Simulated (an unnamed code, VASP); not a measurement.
**One calculation of ZnAu, two programs**

Contents of INCAR:

```
SYSTEM = ZnAu
  PREC = Accurate
  ENCUT = 520
  EDIFF = 1E-6
  ISMEAR = 0
  SIGMA = 0.05
  LREAL = .False.
  LASPH = .True.
  NELM = 100
  ALGO = Normal
  ISIF = 2
  LWAVE = .False.
  LCHARG = .False.
  GGA = PE
  NBANDS = 18
```

The input KPOINTS:

```
Automatic mesh
0
Gamma
  6 6 6
  0 0 0
```

File POSCAR:

```
ZnAu
1.0
    3.1856354784      0.0000000000      0.0000000000
    0.0000000000      3.1856354784      0.0000000000
    0.0000000000      0.0000000000      3.1856354784
Zn Au
1 1
Direct
    0.5000000000      0.5000000000      0.5000000000
    0.0000000000      0.0000000000      0.0000000000
```

Input for the unnamed code:

```yaml
crystal:
  lattice:
    - [3.1856354784, 0.0, 0.0]
    - [0.0, 3.1856354784, 0.0]
    - [0.0, 0.0, 3.1856354784]
  atoms:
    - { symbol: Zn, position: [0.5, 0.5, 0.5] }
    - { symbol: Au, position: [0.0, 0.0, 0.0] }
basis:
  ecutwfc: 420
  ecutrho_ratio: 4
kpoints:
  mp_grid: { grid: [6, 6, 6] }
hamiltonian:
  xc: pbe
scf:
  occupations: { method: gaussian, width: 0.05 }
output:
  forces: true
  stress: true
  eigenvalues: true
```

Alike in both runs: task single point; functional PBE; k mesh 6 × 6 × 6; occupations gaussian, width 0.05 eV; no spin polarisation.

|  | VASP | unnamed code |
| --- | --- | --- |
| version | VASP 6.6.1 | unnamed code |
| potentials or method | VASP PAW PBE potentials, release 64 (Zn, Au) | scalar-relativistic, plane waves, PAW |
| plane-wave cutoff (eV) | 520 | 420 |
| valence electrons in the cell | 23 | 31 |

```tsv
	VASP	unnamed code	unnamed code less VASP
gap on the k mesh at the Fermi level (eV)	none	none	-
pressure (GPa)	0.5	0.5	-0.06
```

A gap of «none» marks a metal or a gap that the smearing closes. With one functional, cell and mesh, what is left measures potentials, basis and numerics. VASP's potentials hold 23 valence electrons a cell and the unnamed code's 31, so a difference there can come from the potentials and not from the codes.

Spin-orbit coupling is off throughout.

Time and hardware:

|  | unnamed code | VASP |
| --- | --- | --- |
| wall time | 0.29 s | not given |
| run on | 4 threads | 1 core |
| processor | Intel Xeon 6975P-C (Granite Rapids) | Intel Xeon Platinum 8124M (Skylake/Cascade Lake) |
| launch command | `dft run input.yaml --threads 4 --pin off --max-ram 7168MiB --backend cpu --events-out ev --progress --plain --runs-dir out` | `mpirun -np 1 vasp_std > vasp.out` |

Each run was timed once on a host shared with other jobs, which can slow it. A run may also have computed things that aren't shown. The unnamed code was a development build.
